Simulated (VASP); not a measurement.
# MgSe: single point with PBE

MgSe:

```xyz
2
Lattice="0.0000 2.5819 2.5819 2.5819 0.0000 2.5819 2.5819 2.5819 0.0000" Properties=species:S:1:pos:R:3 pbc="T T T"
Mg    0.0000    0.0000    0.0000
Se    2.5819    2.5819    2.5819
```

This cell differs from its parent crystal: strain -5.6%.

```json
{
  "Program": "VASP 6.6.1",
  "Task": "single point",
  "Functional": "PBE",
  "Potentials or basis": "VASP PAW PBE potentials, release 64 (Mg, Se)",
  "Cutoff": "600 eV",
  "k mesh": "4 × 4 × 4",
  "Occupations": "gaussian, width 0.01 eV",
  "Spin": "no spin polarisation",
  "Dipole correction": "no",
  "Further INCAR settings": "ALGO = Normal; EDIFF = 1e-06; NBANDS = 11"
}
```

```json
{
  "Pressure": "18.2 GPa",
  "Band gap on the k mesh": "2.03 eV (least direct gap 3.82 eV)"
}
```

Levels at points of the mesh, in eV from the valence-band top:
| k point | band 1 | band 2 | band 3 | band 4 | band 5 | band 6 | band 7 | band 8 | band 9 |
| --- | --- | --- | --- | --- | --- | --- | --- | --- | --- |
| (0.00, 0.00, 0.00) | -13.97 | 0.00 | 0.00 | 0.00 | 3.82 | 7.27 | 7.27 | 7.27 | 10.21 |
| (0.50, 0.00, 0.00) | -12.41 | -5.95 | -0.81 | -0.81 | 3.99 | 6.24 | 6.24 | 9.71 | 12.84 |
| (0.50, 0.50, 0.00) | -11.94 | -5.25 | -2.24 | -2.24 | 2.03 | 3.38 | 13.25 | 13.42 | 13.76 |

Wall time 13 s on 1 thread of Intel Xeon 8259CL, with other jobs on the host, peak memory 0.16 GiB.

Caveat: the k points lie up to 0.53 Å⁻¹ apart; the cell differs from its parent crystal (strain -5.6%). A k mesh can miss the band edges.
